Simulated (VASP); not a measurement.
**Re: single point with PBEsol**

Crystal: Re.

```
Re
1.0
     2.75233    0.00000    0.00000
    -1.37617    2.38359    0.00000
     0.00000    0.00000    4.43799
Re
2
Direct
  0.33333 0.66667 0.25000
  0.66667 0.33333 0.75000
```

```yaml
Program: VASP 6.6.1
Task: single point
Functional: PBEsol
Potentials_or_basis: VASP PAW PBE potentials, release 64 (Re)
Cutoff: 600 eV
k_mesh: 21 × 21 × 12
Occupations: fermi-dirac, width 0.1 eV
Spin: no spin polarisation
Dipole_correction: no
Further_INCAR_settings: ALGO = Normal; EDIFF = 1e-06; NBANDS = 14
```

```json
{
 "Pressure": "0.2 GPa",
 "Band gap on the k mesh": "zero (bands 7 and 8 overlap by 3.32 eV)"
}
```

Levels at points of the mesh, in eV from the Fermi level:
| k point | band 4 | band 5 | band 6 | band 7 | band 8 | band 9 | band 10 | band 11 |
| --- | --- | --- | --- | --- | --- | --- | --- | --- |
| (0.00, 0.00, 0.00) | -1.62 | -1.59 | -0.76 | -0.76 | 0.18 | 0.18 | 0.65 | 3.42 |
| (0.00, 0.00, 0.50) | -2.41 | -1.75 | -1.75 | -1.75 | -1.75 | 2.60 | 2.60 | 2.60 |

Run time: 99 s on 1 thread of Intel Xeon 8481C, on a shared host, peak memory 0.28 GiB.

Caveat: the PAW data sets were made with another functional, which shifts forces and pressure a little; spin-orbit coupling is left out, which moves the levels of the heavy elements.
